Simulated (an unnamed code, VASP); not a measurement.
# CaF2 in VASP and in the unnamed code

```
Ca F
1.0
     0.00000    2.66297    2.66297
     2.66297    0.00000    2.66297
     2.66297    2.66297    0.00000
Ca F
1 2
Direct
  0.00000 0.00000 0.00000
  0.25000 0.25000 0.25000
  0.75000 0.75000 0.75000
```

Alike in both runs: functional LDA; k mesh 6 × 6 × 6; no spin polarisation.

The unnamed code relaxed the structure, and its values are those at the end. VASP's run is a single point on that final structure, the one shown.

|  | VASP | unnamed code |
| --- | --- | --- |
| version | VASP 6.6.1 | unnamed code |
| potentials or method | VASP PAW LDA potentials, release 64 (Ca_sv, F), cutoff 600 eV | plane waves, PAW |
| occupations | gaussian, width 0.01 eV | fixed |
| valence electrons in the cell | 24 | 24 |

The unnamed code gave:

```
pressure (GPa) : 0.0
```

Which values does VASP return?

Pressure (GPa): 0.5.

LDA's correlation is that of Perdew and Zunger in VASP and of Perdew and Wang (1992) in the unnamed code.
